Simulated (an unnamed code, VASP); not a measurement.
# Si4Ni2Cl in VASP and in the unnamed code

Contents of INCAR:

```
ALGO = Fast
DIPOL = 0.5 0.5 0.322
EDIFF = 1E-7
ENCUT = 520
GGA = PE
IDIPOL = 3
ISIF = 2
ISMEAR = 0
IVDW = 12
LASPH = True
LCHARG = False
LDIPOL = True
LREAL = False
LWAVE = False
NBANDS = 30
NELM = 100
PREC = Accurate
SIGMA = 0.1
```

Contents of KPOINTS:

```
k-points
0
Gamma
  9 9 1
```

File POSCAR:

```
Si4Ni2Cl
1.0
    3.8050033461      0.0000000000      0.0000000000
   -1.9025016731      3.2952295592      0.0000000000
    0.0000000000      0.0000000000     21.9577178808
Si Ni Cl
4 2 1
Direct
    0.0000000000      0.0000000000      0.1821682937
    0.3333333333      0.6666666667      0.2529127180
    0.6666666667      0.3333333333      0.3239192411
    0.0000000000      0.0000000000      0.3897362161
    0.6666666667      0.3333333333      0.2175405058
    0.3333333333      0.6666666667      0.3579573807
    0.3333333333      0.1666666667      0.5309166437
```

Input for the unnamed code:

```yaml
crystal:
  lattice:
    - [3.80500335, 0.0, 0.0]
    - [-1.902501675, 3.2952295626, 0.0]
    - [0.0, 0.0, 21.957717938]
  atoms:
    - { symbol: Si, position: [0.0, 0.0, 0.1821682932] }
    - { symbol: Ni, position: [0.6666666667, 0.3333333333, 0.2175405053] }
    - { symbol: Si, position: [0.3333333333, 0.6666666667, 0.2529127174] }
    - { symbol: Si, position: [0.6666666667, 0.3333333333, 0.3239192436] }
    - { symbol: Ni, position: [0.3333333333, 0.6666666667, 0.3579573843] }
    - { symbol: Si, position: [0.0, 0.0, 0.3897362177] }
    - { symbol: Cl, position: [0.3333333333, 0.1666666667, 0.5309166449] }
basis:
  ecutwfc: 420
kpoints:
  mp_grid: { grid: [9, 9, 1] }
hamiltonian:
  xc: pbe
  pseudopotentials: { kind: paw, paw: { folder: soft_1 } }
  dispersion: d3bj
scf:
  occupations: { method: gaussian, width: 0.1 }
output:
  forces: true
  eigenvalues: true
efield:
  axis: 3
  dipole_correction: true
  ramp_width: 0.04
```

Alike in both runs: task single point; functional PBE; dispersion D3(BJ); k mesh 9 × 9 × 1; occupations gaussian, width 0.1 eV; no spin polarisation.

|  | VASP | unnamed code |
| --- | --- | --- |
| version | VASP 6.6.1 | unnamed code |
| potentials or method | VASP PAW PBE potentials, release 64 (Si, Ni, Cl) | scalar-relativistic, plane waves, PAW |
| plane-wave cutoff (eV) | 520 | 420 |
| valence electrons in the cell | 43 | 59 |

|  | VASP | unnamed code | unnamed code less VASP |
| --- | --- | --- | --- |
| gap on the k mesh at the Fermi level (eV) | none | none | - |
| rms of the force components (eV/Å) | 0.436 | 0.437 | +0.0008 |

A gap of «none» marks a metal or a gap that the smearing closes. VASP's potentials hold 43 valence electrons a cell and the unnamed code's 59, so a difference there can come from the potentials and not from the codes.

How long it took:

- unnamed code: 32 s of wall time on 1 thread of an Arm Neoverse V1, started by `dft run input.yaml --threads 1 --pin off --max-ram 3072MiB --backend cpu --events-out ev --progress --plain --runs-dir out`.

Each run was timed once on a shared host, so it is rough. A time includes anything else that the run computed. The unnamed code was a development build. These times show the scale of the cost.
